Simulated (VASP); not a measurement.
Set up this calculation in VASP 6.6.1, as the native input.

| Quantity | Value |
| --- | --- |
| Task | single point |
| Functional | PBE |
| Potentials or basis | VASP PAW PBE potentials, release 64 (Hf_pv, B, H) |
| Cutoff | 520 eV |
| k mesh | 1 × 1 × 1 |
| Occupations | gaussian, width 0.01 eV |
| Spin | non-collinear spin, zero start, spin-orbit coupling |
| Dipole correction | no |
| Further INCAR settings | LREAL = Auto; ALGO = Normal; EDIFF = 1e-06; NBANDS = 69 |

The structure of HfB4H16 lies in POSCAR:

```
HfB4H16
1.0
   13.2500000000      0.0000000000      0.0000000000
    0.0000000000     13.2500000000      0.0000000000
    0.0000000000      0.0000000000     13.0600000000
Hf B H
1 4 16
Direct
    0.4998898100      0.4999418900      0.5000045900
    0.5962150900      0.6054920800      0.6024770300
    0.4035652800      0.3943901900      0.6024762600
    0.6054694300      0.4035335800      0.3976569700
    0.3943094300      0.5963471700      0.3976562000
    0.6460203800      0.6602603800      0.6554188400
    0.5044566000      0.6019841500      0.6269885100
    0.6245267900      0.5148852800      0.6032197500
    0.5957637700      0.6295237700      0.5092940300
    0.3537600000      0.3396226400      0.6554180700
    0.4953230200      0.3978996200      0.6269885100
    0.3752528300      0.4849969800      0.6032189900
    0.4040158500      0.3703584900      0.5092932600
    0.6601554700      0.3537992500      0.3445635500
    0.6068988700      0.3791426400      0.4907419600
    0.5138067900      0.3989977400      0.3729004600
    0.6255720800      0.4963464200      0.3972925000
    0.3396226400      0.6460815100      0.3445643200
    0.3928807500      0.6207388700      0.4907419600
    0.4859728300      0.6008845300      0.3728996900
    0.3742090600      0.5035343400      0.3972925000
```

The input as run:

INCAR

```
SYSTEM = HfB4H16
  ALGO = Normal
  EDIFF = 1E-6
  ENCUT = 520
  GGA = PE
  GGA_COMPAT = .False.
  ISIF = 2
  ISMEAR = 0
  LASPH = .True.
  LCHARG = .True.
  LMAXMIX = 4
  LORBIT = 11
  LORBMOM = .True.
  LREAL = Auto
  LSORBIT = .True.
  LVHAR = .True.
  LWAVE = .False.
  MAGMOM = 0 0 0 0 0 0 0 0 0 0 0 0 0 0 0 0 0 0 0 0 0 0 0 0 0 0 0 0 0 0 0 0 0 0 0 0 0 0 0 0 0 0 0 0 0 0 0 0 0 0 0 0 0 0 0 0 0 0 0 0 0 0 0
  NBANDS = 69
  NELM = 150
  PREC = Accurate
  SIGMA = 0.01
```

KPOINTS

```
k-points
0
Gamma
  1 1 1
  0 0 0
```

Potentials or basis: VASP PAW PBE potentials, release 64 (Hf_pv, B, H).

Launch:

```bash
$ cat potpaw_PBE.64/Hf_pv/POTCAR potpaw_PBE.64/B/POTCAR potpaw_PBE.64/H/POTCAR > POTCAR
$ mpirun -np 1 vasp_ncl > vasp.out
```

Results of the run:

| Item | Value |
| --- | --- |
| Largest force | 0.321 eV/Å |
| Net moment | 0.00 μB per cell |
| Valence electrons inside the program's atomic spheres | Hf 8.37; B 2.08; H 0.62, 0.61 (each value once) |

It took 27 min on 1 thread of Intel(R) Xeon(R) Platinum 8488C (Sapphire Rapids) (shared host), peak memory 5.3 GiB.
